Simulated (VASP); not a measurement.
# CaIrN2 (R-3m) in VASP: settings compared

Aim: see how the results for CaIrN2 move with the level of theory and the settings. Levels: LDA, PBE+D4, r2SCAN+rVV10. Tasks: single point, relaxation of cell and atoms.

All numbers are computed with VASP 6.6.1; they aren't measurements. Logs are shortened: lines on timing, memory, paths and dates and some standing lists are left out, and cuts for length are marked.

### Step 1. The cell of the first run

The structure is trigonal, space group R-3m (No. 166). Conventional cell: a = 3.228 Å, b = 3.228 Å, c = 14.658 Å, α = 90.00°, β = 90.00°, γ = 120.00°. Within 3.4 Å of Ca (site symmetry -3m) lie 8 N at 2.39 to 3.39 Å and 6 Ir at 3.07 Å and 6 Ca at 3.23 Å. Within 2.8 Å of Ir (site symmetry -3m) lie 6 N at 2.09 Å. N (site symmetry 3m) has 3 Ir at 2.09 Å and 3 Ca at 2.39 Å and 3 N at 2.66 Å within 2.8 Å.

### Step 2. Single point, LDA

Contents of INCAR:

```
  PREC = Accurate
  ENCUT = 600
  EDIFF = 1E-6
  ISMEAR = -1
  SIGMA = 0.1
  LREAL = False
  LASPH = True
  NELM = 120
  ALGO = Normal
  ISIF = 2
  LWAVE = False
  LCHARG = True
  GGA = CA
  LELF = True
  LVHAR = True
  NBANDS = 22
  GGA_COMPAT = False
```

Contents of KPOINTS:

```
Automatic mesh
0
Gamma
  10 10 10
  0.5 0.5 0.5
```

Contents of POSCAR:

```
CaIrN2
1.0
    1.6138264462      0.9317431331      4.8860800203
   -1.6138264462      0.9317431331      4.8860800203
    0.0000000000     -1.8634862662      4.8860800203
Ca Ir N
1 1 2
Direct
    0.0000000000      0.0000000000      0.0000000000
    0.5000000000      0.5000000000      0.5000000000
    0.7687674055      0.7687674055      0.7687674055
    0.2312325945      0.2312325945      0.2312325945
```

Potentials or basis: VASP PAW LDA potentials, release 64 (Ca_sv, Ir, N).

Started as:

```sh
> cat potpaw_LDA.64/Ca_sv/POTCAR potpaw_LDA.64/Ir/POTCAR potpaw_LDA.64/N/POTCAR > POTCAR
> mpirun -np 1 vasp_std > vasp.out
```

OUTCAR:

```text
PREC = Accurate
   ENCUT = 600
   EDIFF = 1E-6
   ISMEAR = -1
   LREAL = False
   LASPH = True
   NELM = 120
   ISIF = 2
   GGA = CA

 ion  position               nearest neighbor table
   1  0.000  0.000  0.000-   3 2.39   4 2.39   3 2.39   3 2.39   4 2.39   4 2.39   2 3.07   2 3.07
                             2 3.07   2 3.07   2 3.07   2 3.07
   2  0.500  0.500  0.500-   4 2.09   3 2.09   4 2.09   4 2.09   3 2.09   3 2.09   1 3.07   1 3.07
                             1 3.07   1 3.07   1 3.07   1 3.07
   3  0.769  0.769  0.769-   2 2.09   2 2.09   2 2.09   1 2.39   1 2.39   1 2.39
   4  0.231  0.231  0.231-   2 2.09   2 2.09   2 2.09   1 2.39   1 2.39   1 2.39

  LATTYP: Found a trigonal (rhomboedric) cell.
 ALAT       =     5.2293746308
 COS(alpha) =     0.8095222991

  Lattice vectors:

 A1 = (   1.6138264462,   0.9317431331,   4.8860800203)
 A2 = (  -1.6138264462,   0.9317431331,   4.8860800203)
 A3 = (   0.0000000000,  -1.8634862662,   4.8860800203)

Analysis of symmetry for initial positions (statically):
=====================================================================
 Subroutine PRICEL returns:
 Original cell was already a primitive cell.

 Routine SETGRP: Setting up the symmetry group for a
 trigonal (rhombohedral) supercell.

 Subroutine GETGRP returns: Found 12 space group operations
 (whereof 12 operations were pure point group operations)
 out of a pool of 12 trial point group operations.

The static configuration has the point symmetry D_3d.

Analysis of symmetry for dynamics (positions and initial velocities):
=====================================================================
 Subroutine PRICEL returns:
 Original cell was already a primitive cell.

 Routine SETGRP: Setting up the symmetry group for a
 trigonal (rhombohedral) supercell.

 Subroutine GETGRP returns: Found 12 space group operations
 (whereof 12 operations were pure point group operations)
 out of a pool of 12 trial point group operations.

The dynamic configuration has the point symmetry D_3d.

 Subroutine INISYM returns: Found 12 space group operations
 (whereof 12 operations are pure point group operations),
 and found     1 'primitive' translations

----------------------------------------------------------------------------------------

                                     Primitive cell

  volume of cell :      44.0824

  direct lattice vectors                    reciprocal lattice vectors
     1.613826446  0.931743133  4.886080020     0.309822659  0.178876195  0.068221014
    -1.613826446  0.931743133  4.886080020    -0.309822659  0.178876195  0.068221014
     0.000000000 -1.863486266  4.886080020     0.000000000 -0.357752391  0.068221014

  length of vectors
     5.229374631  5.229374631  5.229374631     0.364198956  0.364198956  0.364198956

  position of ions in fractional coordinates (direct lattice)
     0.000000000  0.000000000  0.000000000
     0.500000000  0.500000000  0.500000000
     0.768767406  0.768767406  0.768767406
     0.231232594  0.231232594  0.231232594

  ion indices of the primitive-cell ions
   primitive index   ion index
                 1           1
                 2           2
                 3           3
                 4           4

----------------------------------------------------------------------------------------

 KPOINTS: Automatic mesh

Automatic generation of k-mesh.
 Grid dimensions read from file:
 generate k-points for:   10   10   10

 Generating k-lattice:

  Cartesian coordinates                     Fractional coordinates (reciprocal lattice)
     0.030982266  0.017887620  0.006822101     0.100000000  0.000000000  0.000000000
    -0.030982266  0.017887620  0.006822101     0.000000000  0.100000000  0.000000000
     0.000000000 -0.035775239  0.006822101     0.000000000  0.000000000  0.100000000

  Length of vectors
     0.036419896  0.036419896  0.036419896

  Shift w.r.t. Gamma in fractional coordinates (k-lattice)
     0.500000000  0.500000000  0.500000000

 Subroutine IBZKPT returns following result:
 ===========================================

 Found    110 irreducible k-points:

 Following reciprocal coordinates:
            Coordinates               Weight
  0.050000  0.050000  0.050000      2.000000
  0.150000  0.050000  0.050000      6.000000
  0.250000  0.050000  0.050000      6.000000
  0.350000  0.050000  0.050000      6.000000
  0.450000  0.050000  0.050000      6.000000
 -0.450000  0.050000  0.050000      6.000000
[... 16 lines left out ...]
 -0.450000  0.250000  0.050000     12.000000
 -0.350000  0.250000  0.050000     12.000000
 [... further k-points ...]
   k-points           NKPTS =    110   k-points in BZ     NKDIM =    110   number of bands    NBANDS=     22
   number of dos      NEDOS =    301   number of ions     NIONS =      4
   total plane-waves  NPLWV =  74088
   dimension x,y,z NGX =    42 NGY =   42 NGZ =   42
   dimension x,y,z NGXF=    84 NGYF=   84 NGZF=   84
   ions per type =               1   1   2
   NGX,Y,Z   is equivalent  to a cutoff of  13.35, 13.35, 13.35 a.u.
   NGXF,Y,Z  is equivalent  to a cutoff of  26.70, 26.70, 26.70 a.u.
 SYSTEM =  unknown system
   PREC   = accura    normal or accurate (medium, high low for compatibility)
   ISTART =      0    job   : 0-new  1-cont  2-samecut
   ICHARG =      2    charge: 1-file 2-atom 10-const
   ISPIN  =      1    spin polarized calculation?
   LNONCOLLINEAR =      F non collinear calculations
   LSORBIT =      F    spin-orbit coupling
   LASPH  =      T    aspherical Exc in radial PAW
   ENCUT  =  600.0 eV  44.10 Ry    6.64 a.u.  10.44 10.44 10.44*2*pi/ulx,y,z
   NELM   =    120;   NELMIN=  2; NELMDL= -5     # of ELM steps
   EDIFF  = 0.1E-05   stopping-criterion for ELM
   LREAL  =      F    real-space projection
   EDIFFG = 0.1E-04   stopping-criterion for IOM
   NSW    =      0    number of steps for IOM
   IBRION =     -1    ionic relax: 0-MD 1-quasi-New 2-CG
   NFREE  =      0    steps in history (QN), initial steepest desc. (CG)
   ISIF   =      2    stress and relaxation
   ISYM   =      2    0-nonsym 1-usesym 2-fastsym
   POTIM  = 0.5000    time-step for ionic-motion
   TEBEG  =    0.0;   TEEND  =   0.0 temperature during run
   PSTRESS=    0.0 pullay stress
   NELECT =      29.0000    total number of electrons
   NUPDOWN=      -1.0000    fix difference up-down
   EMIN   =  10.00;   EMAX   =-10.00  energy-range for DOS
   EFERMI =   0.00;   METHOD = LEGACY
   ISMEAR =    -1;   SIGMA  =   0.10  broadening in eV -4-tet -1-fermi 0-gaus
   EFERMI_NEDOS =   21; number of points for ismear=-14 and -15
   IALGO  =     38    algorithm
   IMIX   =      4    mixing-type and parameters
     AMIX     =   0.40;   BMIX     =  1.00
     AMIX_MAG =   1.60;   BMIX_MAG =  1.00
  volume/ion in A,a.u.               =      11.02        74.37
  Fermi-wavevector in a.u.,A,eV,Ry     =   1.423812  2.690614 27.582270  2.027240
  Thomas-Fermi vector in A             =   2.544369
   LORBIT       =      0    0 simple, 1 ext, 2 COOP (PROOUT), +10 PAW based schemes
   GGA     = CA    functional components
   LHFCALC =     F    Hartree Fock is set to
   AEXX    =    0.0000 exact exchange contribution
   IVDW    =     0    specifies the selected vdW correction
   LEPSILON=     F    determine dielectric tensor
   LRPA    =     F    only Hartree local field effects (RPA)
 non-spin polarized calculation
  energy-cutoff  :      600.00
  volume of cell :       44.08
 maximum number of plane-waves:      1495
 NGX is ok and might be reduce to    42

 number of electron      29.0000001 magnetization

 Free energy of the ion-electron system (eV)
  ---------------------------------------------------
  ext. energy  EPLUGINS =         0.00000000
  ---------------------------------------------------
  free energy    TOTEN  =       -32.51052988 eV

  energy without entropy =      -32.42958566  energy(sigma->0) =      -32.47005777

 E-fermi :   7.2977     XC(G=0): -12.8311

 val. band max:        7.2810559310   @ k =   0.3500   0.2500   0.0500
 cond. band min:       7.2989521322   @ k =  -0.1500   0.1500   0.1500
 fundamental gap:      0.0178962012
 Fermi energy:         7.2977340977

 k-point     1 :       0.0500    0.0500    0.0500
  band No.  band energies     occupation
      1     -31.4632      2.00000
      2     -13.2513      2.00000
      3     -12.4849      2.00000
      4     -12.4849      2.00000
      5      -9.1384      2.00000
      6      -5.3346      2.00000
[... 14 lines left out ...]
     21      13.1268      0.00000
     22      13.9829      0.00000

 k-point     2 :       0.1500    0.0500    0.0500
  band No.  band energies     occupation
      1     -31.4507      2.00000
      2     -13.2316      2.00000
      3     -12.5993      2.00000
      4     -12.5042      2.00000
      5      -8.9171      2.00000
      6      -5.5680      2.00000
[... 14 lines left out ...]
     21      13.4942      0.00000
     22      14.5821      0.00000

 k-point     3 :       0.2500    0.0500    0.0500
  band No.  band energies     occupation
      1     -31.4180      2.00000
      2     -13.1613      2.00000
      3     -12.8745      2.00000
      4     -12.5537      2.00000
      5      -8.3959      2.00000
      6      -6.0129      2.00000
[... 14 lines left out ...]
     21      13.9686      0.00000
     22      15.1136      0.00000

 k-point     4 :       0.3500    0.0500    0.0500
  band No.  band energies     occupation
      1     -31.3772      2.00000
      2     -13.1873      2.00000
      3     -13.0579      2.00000
      4     -12.6140      2.00000
      5      -7.7779      2.00000
      6      -6.4062      2.00000
[... 14 lines left out ...]
     21      14.1773      0.00000
     22      15.3872      0.00000

 k-point     5 :       0.4500    0.0500    0.0500
  band No.  band energies     occupation
      1     -31.3439      2.00000
      2     -13.4195      2.00000
      3     -12.9696      2.00000
      4     -12.6620      2.00000
      5      -7.2963      2.00000
      6      -6.6363      2.00000
[... 417 lines left out ...]
 k-point    22 :       0.4500    0.2500    0.0500
  band No.  band energies     occupation
      1     -31.3583      2.00000
      2     -13.2133      2.00000
      3     -13.0247      2.00000
      4     -12.7390      2.00000
      5      -7.3830      2.00000
      6      -6.6670      2.00000
[... 14 lines left out ...]
     21      14.6002      0.00000
     22      15.3194      0.00000

 k-point    23 :      -0.4500    0.2500    0.0500
  band No.  band energies     occupation
      1     -31.3315      2.00000
      2     -13.3269      2.00000
      3     -12.9483      2.00000
      4     -12.8543      2.00000
      5      -7.0685      2.00000
      6      -6.7400      2.00000
[... 14 lines left out ...]
     21      15.0410      0.00000
     22      15.3352      0.00000

 k-point    24 :      -0.3500    0.2500    0.0500
  band No.  band energies     occupation
      1     -31.3213      2.00000
      2     -13.3699      2.00000
      3     -12.9152      2.00000
      4     -12.9000      2.00000
      5      -7.0080      2.00000
      6      -6.7013      2.00000
[... 14 lines left out ...]
     21      14.9304      0.00000
     22      15.5818      0.00000

 [... further k-points ...]
[... 5 lines left out ...]
  --------------------------------------------------------------------------------------
  -------------------------------------------------------------------------------------
  Total        0.7358151      0.7358151      0.5132619     -0.0000000      0.0000000      0.0000000
  in kB       26.7432656     26.7432656     18.6545497     -0.0000000      0.0000000      0.0000000
  external PRESSURE =      24.0470270 kB  Pullay stress =       0.0000000 kB

 VOLUME and BASIS-vectors are now :
 -----------------------------------------------------------------------------
  energy-cutoff  :      600.00
  volume of cell :       44.08
      direct lattice vectors                 reciprocal lattice vectors
     1.613826446  0.931743133  4.886080020     0.309822659  0.178876195  0.068221014
    -1.613826446  0.931743133  4.886080020    -0.309822659  0.178876195  0.068221014
     0.000000000 -1.863486266  4.886080020     0.000000000 -0.357752391  0.068221014

 POSITION                                       TOTAL-FORCE (eV/Angst)
 -----------------------------------------------------------------------------------
      0.00000      0.00000      0.00000         0.000000     -0.000000      0.000000
      0.00000      0.00000      7.32912         0.000000     -0.000000      0.000000
      0.00000      0.00000     11.26878         0.000000      0.000000     -0.111837
      0.00000      0.00000      3.38946         0.000000      0.000000      0.111837
 -----------------------------------------------------------------------------------
    total drift:                                0.000000      0.000000     -0.000000

  FREE ENERGIE OF THE ION-ELECTRON SYSTEM (eV)
  ---------------------------------------------------
  free  energy   TOTEN  =       -32.5105298823 eV

  energy  without entropy=      -32.4295856631  energy(sigma->0) =      -32.47005777
```

Wall time 1.9 min (1 thread of Intel Xeon 6975P-C (Granite Rapids), shared host); peak memory 0.33 GiB.

What came out:

```yaml
Free_energy: -32.5105 eV
Pressure: 2.4 GPa
Largest_force: 0.112 eV/Å
Band_gap_on_the_k_mesh: zero (an odd number of electrons rules out a gap without spin polarisation)
```

Forces in eV/Å, atoms in the order of the input:
```
Ca   0.000  0.000  0.000
Ir   0.000  0.000  0.000
N    0.000  0.000 -0.112
N    0.000  0.000  0.112
```

Caveat: spin-orbit coupling is left out, which moves the levels of the heavy elements; an odd number of electrons without spin polarisation forces a metal; a magnetic or distorted state may lie lower.

### Step 3. Single point, PBE+D4

This run uses another cell than the first one, of 11.42 Å³/atom.

Contents of INCAR:

```
SYSTEM = CaIrN2
PREC = Accurate ; ENCUT = 600
EDIFF = 1E-6 ; ISMEAR = -1
SIGMA = 0.1 ; LREAL = .False.
LASPH = .True. ; NELM = 120
ALGO = Normal ; ISIF = 2
LWAVE = .False. ; LCHARG = .False.
GGA = PE ; IVDW = 13
NBANDS = 22 ; GGA_COMPAT = .False.
```

KPOINTS is that of step 2.

Contents of POSCAR:

```
CaIrN2
1.0
    1.6316654027      0.9420424595      4.9531435478
   -1.6316654027      0.9420424595      4.9531435478
    0.0000000000     -1.8840849189      4.9531435478
Ca Ir N
1 1 2
Direct
    0.0000000000      0.0000000000      0.0000000000
    0.5000000000      0.5000000000      0.5000000000
    0.7679969346      0.7679969346      0.7679969346
    0.2320030654      0.2320030654      0.2320030654
```

Potentials or basis: VASP PAW PBE potentials, release 64 (Ca_sv, Ir, N).

Started as:

```sh
> cat potpaw_PBE.64/Ca_sv/POTCAR potpaw_PBE.64/Ir/POTCAR potpaw_PBE.64/N/POTCAR > POTCAR
> mpirun -np 1 vasp_std > vasp.out
```

It took 1.8 min on 1 thread of Intel Xeon 6975P-C (Granite Rapids), shared host; peak memory 0.36 GiB.

It converged, with:

```
Free energy                : -29.7269 eV
Pressure                   : 1.3 GPa
Largest force              : 0.056 eV/Å
Band gap on the k mesh     : zero (an odd number of electrons rules out a gap without spin polarisation)
Dispersion energy per atom : -0.349 eV
```

Forces in eV/Å, atoms in the order of the input:
```
Ca   0.000  0.000  0.000
Ir   0.000  0.000  0.000
N    0.000  0.000 -0.056
N    0.000  0.000  0.056
```

Stress tensor (GPa, compression positive):
```
1.41 0.00 0.00
0.00 1.41 0.00
0.00 0.00 0.99
```

Levels at points of the mesh, in eV from the Fermi level:
```tsv
k point	band 12	band 13	band 14	band 15	band 16	band 17
(0.05, 0.05, 0.05)	-1.31	-1.31	-0.96	-0.28	3.03	3.03
```

Caveat: spin-orbit coupling is left out, which moves the levels of the heavy elements; an odd number of electrons without spin polarisation forces a metal; a magnetic or distorted state may lie lower.

### Step 4. Single point, r2SCAN+rVV10

This run uses another cell than the first one, of 11.41 Å³/atom.

Contents of POSCAR:

```
CaIrN2
1.0
    1.6271385494      0.9394288795      4.9773289897
   -1.6271385494      0.9394288795      4.9773289897
    0.0000000000     -1.8788577590      4.9773289897
Ca Ir N
1 1 2
Direct
    0.0000000000      0.0000000000      0.0000000000
    0.5000000000      0.5000000000      0.5000000000
    0.7681191599      0.7681191599      0.7681191599
    0.2318808401      0.2318808401      0.2318808401
```

Contents of INCAR.step1:

```
SYSTEM = CaIrN2
  ALGO = Normal
  EDIFF = 1E-5
  ENCUT = 660
  GGA = PE
  GGA_COMPAT = .False.
  ISMEAR = -1
  LASPH = .True.
  LCHARG = .False.
  LREAL = .False.
  LWAVE = .True.
  NBANDS = 22
  NELM = 120
  PREC = Accurate
  SIGMA = 0.1
```

Contents of INCAR.step2:

```
SYSTEM = CaIrN2
  ALGO = Normal
  BPARAM = 11.95
  CPARAM = 0.0093
  EDIFF = 1E-6
  ENCUT = 660
  GGA_COMPAT = .False.
  ISIF = 2
  ISMEAR = -1
  ISTART = 1
  IVDW_NL = 2
  LASPH = .True.
  LCHARG = .False.
  LMIXTAU = .True.
  LREAL = .False.
  LUSE_VDW = .True.
  LWAVE = .False.
  METAGGA = R2SCAN
  NBANDS = 22
  NELM = 120
  PREC = Accurate
  SIGMA = 0.1
```

KPOINTS is that of step 3.

Started as:

```sh
> cat potpaw_PBE.64/Ca_sv/POTCAR potpaw_PBE.64/Ir/POTCAR potpaw_PBE.64/N/POTCAR > POTCAR
> cp INCAR.step1 INCAR
> mpirun -np 1 vasp_std > vasp.out
> cp INCAR.step2 INCAR
> mpirun -np 1 vasp_std > vasp.out
```

It took 11 min on 1 thread of Intel Xeon 6975P-C (Granite Rapids), shared host; peak memory 0.85 GiB.

It converged, with:

```
Free energy            : -78.5976 eV
Pressure               : 3.0 GPa
Largest force          : 0.120 eV/Å
Band gap on the k mesh : zero (an odd number of electrons rules out a gap without spin polarisation)
```

Forces in eV/Å, atoms in the order of the input:
```
Ca   0.000  0.000  0.000
Ir   0.000  0.000  0.000
N    0.000  0.000 -0.120
N    0.000  0.000  0.120
```

Stress tensor (GPa, compression positive):
```
3.32 0.00 0.00
0.00 3.32 0.00
0.00 0.00 2.46
```

Levels at points of the mesh, in eV from the Fermi level:
| k point | band 12 | band 13 | band 14 | band 15 | band 16 | band 17 |
| --- | --- | --- | --- | --- | --- | --- |
| (0.05, 0.05, 0.05) | -1.35 | -1.35 | -1.03 | -0.31 | 3.33 | 3.33 |

Caveat: the cell stands under pressure; the PAW data sets were made with another functional, which shifts forces and pressure a little; spin-orbit coupling is left out, which moves the levels of the heavy elements; an odd number of electrons without spin polarisation forces a metal; a magnetic or distorted state may lie lower.

[end of part 1 of 2]
